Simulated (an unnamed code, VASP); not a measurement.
**Two plane-wave programs on B**

```
B
1.0
     0.00000    1.39835    1.39835
     1.39835    0.00000    1.39835
     1.39835    1.39835    0.00000
B
1
Direct
  0.00000 0.00000 0.00000
```

Alike in both runs: task single point; functional LDA; k mesh 21 × 21 × 21; occupations fermi-dirac, width 0.1 eV; no spin polarisation.

|  | VASP | unnamed code |
| --- | --- | --- |
| version | VASP 6.6.1 | unnamed code |
| potentials or method | VASP PAW LDA potentials, release 64 (B), cutoff 520 eV | plane waves (420 eV) with PAW, scalar-relativistic |
| valence electrons in the cell | 3 | 3 |

```csv
,VASP,unnamed code,unnamed code less VASP
pressure (GPa),13.4,12.9,-0.44
```

LDA's correlation is that of Perdew and Zunger in VASP and of Perdew and Wang (1992) in the unnamed code.

Run times:

- unnamed code: 0.6 s of wall time on 2 threads of an Arm Neoverse V1.

Each time is that of a single run on a shared host, so it is rough. A run may also have computed things that aren't shown. The unnamed code was a development build.
